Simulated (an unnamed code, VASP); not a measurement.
One calculation of BP, two programs

```
CELL_PARAMETERS angstrom
2.94100 0.00000 0.00000
-1.47050 2.54698 0.00000
0.00000 0.00000 28.00000
ATOMIC_POSITIONS crystal
B 0.33333 0.66667 0.51530
P 0.66667 0.33333 0.48470
```

Alike in both runs: task single point; functional LDA; k mesh 12 × 12 × 1; occupations gaussian, width 0.02 eV; no spin polarisation.

|  | VASP | unnamed code |
| --- | --- | --- |
| version | VASP 6.6.1 | unnamed code |
| potentials or method | VASP PAW LDA potentials, release 64 (B, P), cutoff 420 eV | scalar-relativistic, plane waves, PAW |
| valence electrons in the cell | 8 | 8 |

```tsv
	VASP	unnamed code	unnamed code less VASP
gap on the k mesh at the Fermi level (eV)	none	none	-
rms of the force components (eV/Å)	2.158	2.156	-0.0016
work function, face that differs most (eV)	4.34	4.32	-0.015
```

LDA's correlation is that of Perdew and Zunger in VASP and of Perdew and Wang (1992) in the unnamed code. Atom by atom the forces differ by 0.002 eV/Å (rms over components). A gap of «none» marks a metal or a gap that the smearing closes.

Run times:

|  | VASP | unnamed code |
| --- | --- | --- |
| wall time | not given | 3.9 s |
| run on | 1 core | 1 thread |
| processor | Intel Xeon 8259CL | Intel Xeon Platinum 8375C (Ice Lake) |
| launch command | `mpirun -np 1 vasp_std > vasp.out` | `dft run input.yaml --threads 1 --pin off --max-ram 3072MiB --backend cpu --events-out ev --progress --plain --runs-dir out` |

Each run was timed once on a shared host, so it is rough. A time includes anything else that the run computed. The unnamed code was a development build.
